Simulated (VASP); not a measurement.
Input of a VASP 6.6.1 run:

The input INCAR:

```
PREC = Accurate
ENCUT = 600
EDIFF = 1E-7
ISMEAR = 0
SIGMA = 0.1
LREAL = False
LASPH = True
NELM = 80
ALGO = Normal
ISIF = 3
LWAVE = False
LCHARG = False
GGA = PE
IBRION = 2
NSW = 100
EDIFFG = -0.005
```

Contents of KPOINTS:

```
Automatic mesh
0
Gamma
  14 14 14
```

File POSCAR:

```
Si2Ni
1.0
    0.0000000000      2.6931550407      2.6931550407
    2.6931550407      0.0000000000      2.6931550407
    2.6931550407      2.6931550407      0.0000000000
Si Ni
2 1
Direct
    0.2500000000      0.2500000000      0.2500000000
    0.7500000000      0.7500000000      0.7500000000
    0.0000000000      0.0000000000      0.0000000000
```

Potentials or basis: VASP PAW PBE potentials, release 64 (Si, Ni).

Launch:

```bash
$ cat potpaw_PBE.64/Si/POTCAR potpaw_PBE.64/Ni/POTCAR > POTCAR
$ mpirun -np 1 vasp_std > vasp.out
```

(1) Predict the space group after relaxing (to 0.1 Å).

(2) Estimate the relaxed volume.

(3) Predict the relaxed cell.

(4) Predict the band gap on the k mesh.

Answers

(1) Fm-3m (No. 225).

(2) 13.46 Å³/atom.

(3) a = 3.851 Å, b = 3.851 Å, c = 3.851 Å, α = 60.00°, β = 60.00°, γ = 60.00°.

(4) zero (bands 9 and 10 overlap by 2.14 eV).

Run time: the PBE cell relaxation behind this (3 atoms in its input) took 99 s of wall time on one MPI rank of AMD EPYC 9R14 (Zen 4). The host was shared with other jobs.
